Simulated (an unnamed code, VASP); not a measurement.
Al12H in VASP and in the unnamed code

```xyz
13
Lattice="5.6789 0.0000 0.0000 0.0000 5.6789 0.0000 0.0000 0.0000 21.1413" Properties=species:S:1:pos:R:3 pbc="T T T"
Al    1.4197    1.4197    4.0000
Al    1.4197    4.2591    4.0000
Al    4.2591    1.4197    4.0000
Al    4.2591    4.2591    4.0000
Al    0.0000    0.0000    6.0693
Al    0.0000    2.8394    6.0693
Al    2.8394    0.0000    6.0693
Al    2.8394    2.8394    6.0693
Al    1.4197    1.4197    8.1413
Al    1.4197    4.2591    8.1413
Al    4.2591    1.4197    8.1413
Al    4.2591    4.2591    8.1413
H     1.4197    1.4197    9.8113
```

Alike in both runs: task single point; functional PBEsol; k mesh 5 × 5 × 1; occupations gaussian, width 0.1 eV; no spin polarisation.

|  | VASP | unnamed code |
| --- | --- | --- |
| version | VASP 6.6.1 | unnamed code |
| potentials or method | VASP PAW PBE potentials, release 64 (Al, H) | scalar-relativistic, plane waves, PAW |
| plane-wave cutoff (eV) | 520 | 420 |
| valence electrons in the cell | 37 | 37 |

|  | VASP | unnamed code | unnamed code less VASP |
| --- | --- | --- | --- |
| gap on the k mesh at the Fermi level (eV) | none | none | - |
| rms of the force components (eV/Å) | 0.104 | 0.105 | +0.0013 |

VASP's potentials were made for PBE, not for PBEsol. Atom by atom the forces differ by 0.002 eV/Å (rms over components). A gap of «none» marks a metal or a gap that the smearing closes. The functional is the same, so the differences come from potentials, cutoffs and numerics.

Cost of the runs:

- unnamed code: 9.8 s of wall time on 1 thread of an Intel Xeon Platinum 8259CL (Skylake/Cascade Lake), started by `dft run input.yaml --threads 1 --pin off --max-ram 3072MiB --backend cpu --events-out ev --progress --plain --runs-dir out`.

Each run was timed once on a shared host, so it is rough. A run may also have computed things that aren't shown. The unnamed code was a development build. These times show the scale of the cost.
